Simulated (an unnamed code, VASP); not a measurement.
# Ga2Sb2CO in VASP and in the unnamed code

The input INCAR:

```
SYSTEM = Ga2Sb2CO
  PREC = Accurate
  ENCUT = 520
  EDIFF = 1E-6
  ISMEAR = 0
  SIGMA = 0.1
  LREAL = .FALSE.
  LASPH = .TRUE.
  NELM = 120
  ALGO = Normal
  ISIF = 2
  LWAVE = .FALSE.
  LCHARG = .FALSE.
  LDIPOL = .TRUE.
  IDIPOL = 3
  DIPOL = 0.5 0.5 0.352
  GGA = PE
  IVDW = 12
  NBANDS = 42
  GGA_COMPAT = .FALSE.
  NELMDL = -8
```

The input KPOINTS:

```
Automatic mesh
0
G
  6 6 1
  0 0 0
```

Contents of POSCAR:

```
Ga2Sb2CO
1.0
    4.3343814647      0.0000000000      0.0000000000
   -2.1671907324      3.7536844581      0.0000000000
    0.0000000000      0.0000000000     23.6197422994
Sb Ga O C
2 2 1 1
Direct
    0.0000000000      0.0000000000      0.1693498578
    0.3333333333      0.6666666667      0.3259656336
    0.3333333333      0.6666666667      0.2068080104
    0.6666666667      0.3333333333      0.3585874135
    1.1111111111      0.5555555556      0.5025347927
    1.1111111111      0.5555555556      0.5512228768
```

Input for the unnamed code:

```yaml
crystal:
  lattice:
    - [4.3343814647, 0.0, 0.0]
    - [-2.1671907324, 3.7536844581, 0.0]
    - [0.0, 0.0, 23.6197422994]
  atoms:
    - { symbol: Sb, position: [0.0, 0.0, 0.1693498578] }
    - { symbol: Ga, position: [0.3333333333, 0.6666666667, 0.2068080104] }
    - { symbol: Sb, position: [0.3333333333, 0.6666666667, 0.3259656336] }
    - { symbol: Ga, position: [0.6666666667, 0.3333333333, 0.3585874135] }
    - { symbol: O, position: [1.1111111111, 0.5555555556, 0.5025347927] }
    - { symbol: C, position: [1.1111111111, 0.5555555556, 0.5512228768] }
basis:
  ecutwfc: 420
kpoints:
  mp_grid: { grid: [6, 6, 1] }
hamiltonian:
  xc: pbe
  pseudopotentials: { kind: paw, paw: { folder: soft_1 } }
  dispersion: d3bj
scf:
  occupations: { method: gaussian, width: 0.1 }
output:
  forces: true
  eigenvalues: true
  write_density: true
  write_potential: true
  elf: true
  volumetric_format: npy
efield:
  axis: 3
  dipole_correction: true
  ramp_width: 0.04
```

Alike in both runs: task single point; functional PBE; dispersion D3(BJ); k mesh 6 × 6 × 1; occupations gaussian, width 0.1 eV; no spin polarisation.

|  | VASP | unnamed code |
| --- | --- | --- |
| version | VASP 6.6.1 | unnamed code |
| potentials or method | VASP PAW PBE potentials, release 64 (Sb_d_GW, Ga_d, O, C) | scalar-relativistic, plane waves, PAW |
| plane-wave cutoff (eV) | 520 | 420 |
| valence electrons in the cell | 66 | 66 |

VASP gave:

```
gap on the k mesh at the Fermi level (eV) : 0.03
least direct gap on the mesh (eV)         : 0.15
rms of the force components (eV/Å)        : 0.237
```

Task: Which values does the unnamed code return?

Result: gap on the k mesh at the Fermi level (eV): 0.03; least direct gap on the mesh (eV): 0.15; rms of the force components (eV/Å): 0.505.

One of these differences is far larger than is usual between the two programs; its cause wasn't traced. The unnamed code's warnings: xc potential rough in thin density.

Neither program's run includes spin-orbit coupling. Noted on VASP's run: the standard files for N, O and F lose accuracy on very short bonds.

Time and hardware:

|  | VASP | unnamed code |
| --- | --- | --- |
| wall time | not given | 31 s |
| run on | 1 core | 1 thread |
| processor | Intel Xeon 6975P-C (Granite Rapids) | Arm Neoverse V1 |
| launch command | `mpirun -np 1 vasp_std > vasp.out` | `dft run input.yaml --threads 1 --pin off --max-ram 3072MiB --backend cpu --events-out ev --progress --plain --runs-dir out` |

Each run was timed once on a shared host, so it is rough. A run may also have computed things that aren't shown. The unnamed code was a development build.
